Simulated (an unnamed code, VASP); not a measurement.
# Two plane-wave programs on C

```
C
1.0
     1.57751    0.00000    0.00000
     0.00000    2.54779    0.00000
     0.00000    0.00000    2.82551
C
2
Direct
  0.00000 0.50000 0.67809
  0.50000 0.00000 0.32191
```

Alike in both runs: task relaxation of cell and atoms; functional PBE; k mesh 10 × 6 × 6; occupations gaussian, width 0.1 eV; no spin polarisation.

```csv
,VASP,unnamed code
version,VASP 6.6.1,unnamed code
potentials or method,"VASP PAW PBE potentials, release 64 (C), cutoff 600 eV","scalar-relativistic, plane waves, PAW"
valence electrons in the cell,8,8
```

The unnamed code gave:

- gap on the k mesh at the Fermi level, each at its own relaxed structure (eV): none
- relaxed volume (Å³/atom): 9.62
- relaxed length of the cell vector where the two differ most in proportion (Å): 2.730

Problem. Estimate VASP's values.

Solution. gap on the k mesh at the Fermi level, each at its own relaxed structure (eV): none; relaxed volume (Å³/atom): 10.52; relaxed length of the cell vector where the two differ most in proportion (Å): 3.755.

A gap of «none» marks a metal or a gap that the smearing closes. One of these differences is far larger than is usual between the two programs; its cause wasn't traced.

The k mesh is coarse, so the values compare programs but aren't converged. Noted on VASP's run: the volume moved by over 15 %.

How long it took:

- unnamed code: 61 s of wall time on 1 thread of an Intel Xeon at 2.5 GHz (Skylake/Cascade Lake), started by `dft run input.yaml --threads 1 --pin off --max-ram 2560MiB --backend cpu --events-out ev --progress --plain --runs-dir out`.

Each run was timed once on a shared host, so it is rough. The unnamed code's time covers its whole relaxation, of 25 steps. The unnamed code was a development build.
